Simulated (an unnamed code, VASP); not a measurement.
# One calculation of ZrSe2, two programs

INCAR

```
ALGO = Normal
EDIFF = 1E-6
ENCUT = 500
GGA = PE
GGA_COMPAT = F
ISIF = 2
ISMEAR = -1
LASPH = T
LCHARG = F
LMAXMIX = 4
LNONCOLLINEAR = T
LORBIT = 11
LORBMOM = T
LREAL = F
LSORBIT = T
LWAVE = F
MAGMOM = 0 0 0 0 0 0 0 0 0
NBANDS = 37
NELM = 200
PREC = Accurate
SIGMA = 0.02
```

KPOINTS

```
k-points
0
Gamma
  12 12 4
```

File POSCAR:

```
ZrSe2
1.0
    3.7881125951      0.0000000000      0.0000000000
   -1.8940562976      3.2806017397      0.0000000000
    0.0000000000      0.0000000000      6.1800473385
Zr Se
1 2
Direct
    0.0000000000      0.0000000000      0.0000000000
    0.3333333333      0.6666666667      0.2538106342
    0.6666666667      0.3333333333      0.7461893658
```

Input for the unnamed code:

```yaml
crystal:
  lattice:
    - [3.7881125951, 0.0, 0.0]
    - [-1.8940562976, 3.2806017397, 0.0]
    - [0.0, 0.0, 6.1800473385]
  atoms:
    - { symbol: Zr, position: [0.0, 0.0, 0.0] }
    - { symbol: Se, position: [0.3333333333, 0.6666666667, 0.2538106342] }
    - { symbol: Se, position: [0.6666666667, 0.3333333333, 0.7461893658] }
kpoints:
  mp_grid: { grid: [12, 12, 4] }
  band_path:
    path:
      - [0.0, 0.0, 0.0]
      - [0.5, 0.0, 0.0]
      - [0.3333333333, 0.3333333333, 0.0]
      - [0.0, 0.0, 0.5]
      - [0.5, 0.0, 0.5]
      - [0.3333333333, 0.3333333333, 0.5]
      - [-0.046875, 0.020833, 0.0]
      - [0.0, 0.5, 0.5]
    npoints: 1
hamiltonian:
  xc: pbe
scf:
  occupations: { method: fermi_dirac, width: 0.02 }
  n_extra_bands: 8
magnetization:
  noncollinear: true
  spin_orbit: true
output:
  forces: true
  stress: true
  eigenvalues: true
  write_density: true
  write_potential: true
  elf: true
  volumetric_format: npy
```

Alike in both runs: task single point; functional PBE; k mesh 12 × 12 × 4; occupations fermi-dirac, width 0.02 eV; non-collinear spin, spin-orbit coupling.

```csv
,VASP,unnamed code
version,VASP 6.6.1,unnamed code
potentials or method,"VASP PAW PBE potentials, release 64 (Zr_sv, Se)","plane waves, PAW"
plane-wave cutoff (eV),500,420
valence electrons in the cell,24,44
```

The unnamed code gave:

```
pressure (GPa)                                                : 1.5
traceless stress, the component that is largest in VASP (GPa) : 0.81
rms of the force components (eV/Å)                            : 0.056
net moment per atom (μB)                                      : 0.00
```

**Question.** What did VASP give for the same quantities?

**Answer.** Pressure (GPa): 1.6; traceless stress, the component that is largest in VASP (GPa): 0.81; rms of the force components (eV/Å): 0.065; net moment per atom (μB): 0.00.

Atom by atom the forces differ by 0.009 eV/Å (rms over components). VASP's potentials hold 24 valence electrons a cell and the unnamed code's 44, so a difference there can come from the potentials and not from the codes.

Run times:

- unnamed code: 27 s of wall time on 4 threads of an Arm Neoverse V1, started by `dft run input.yaml --threads 4 --pin off --max-ram 7372MiB --backend cpu --events-out ev --progress --plain --runs-dir out`.

Each run was timed once on a shared host, so it is rough. A time includes anything else that the run computed. The unnamed code was a development build. These times show the scale of the cost.
